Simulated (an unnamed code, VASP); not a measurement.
## One calculation of Mg3AsPb, two programs

```
Mg As Pb
1.0
     5.04269    0.00000    0.00000
     0.00000    5.04269    0.00000
     0.00000    0.00000    5.04269
Mg As Pb
3 1 1
Direct
  0.50000 0.00000 0.00000
  0.00000 0.50000 0.00000
  0.00000 0.00000 0.50000
  0.00000 0.00000 0.00000
  0.50000 0.50000 0.50000
```

Alike in both runs: task relaxation of cell and atoms; functional PBE; k mesh 4 × 4 × 4; occupations gaussian, width 0.1 eV; no spin polarisation.

|  | VASP | unnamed code |
| --- | --- | --- |
| version | VASP 6.6.1 | unnamed code |
| potentials or method | VASP PAW PBE potentials, release 64 (Mg, As, Pb_d) | scalar-relativistic, plane waves, PAW |
| plane-wave cutoff (eV) | 600 | 420 |
| valence electrons in the cell | 25 | 59 |

|  | VASP | unnamed code | unnamed code less VASP |
| --- | --- | --- | --- |
| gap on the k mesh at the Fermi level, each at its own relaxed structure (eV) | none | none | - |
| relaxed volume (Å³/atom) | 26.03 | 25.97 | -0.062 |
| relaxed length of the cell vector where the two differ most in proportion (Å) | 5.068 | 5.064 | -0.0040 |

A gap of «none» marks a metal or a gap that the smearing closes. VASP's potentials hold 25 valence electrons a cell and the unnamed code's 59, so a difference there can come from the potentials and not from the codes.

Neither program's run includes spin-orbit coupling.

How long it took:

|  | VASP | unnamed code |
| --- | --- | --- |
| wall time | not given | 8.8 s |
| run on | 1 core | 1 thread |
| processor | Intel Xeon Platinum 8488C (Sapphire Rapids) | Arm Neoverse V2 |
| launch command | `mpirun -np 1 vasp_std > vasp.out` | `dft run input.yaml --threads 1 --pin off --max-ram 2048MiB --backend cpu --events-out ev --progress --plain --runs-dir out` |

Each run was timed once on a host shared with other jobs, which can slow it. The unnamed code's time covers its whole relaxation, of 3 steps. The unnamed code was a development build. These times show the scale of the cost.
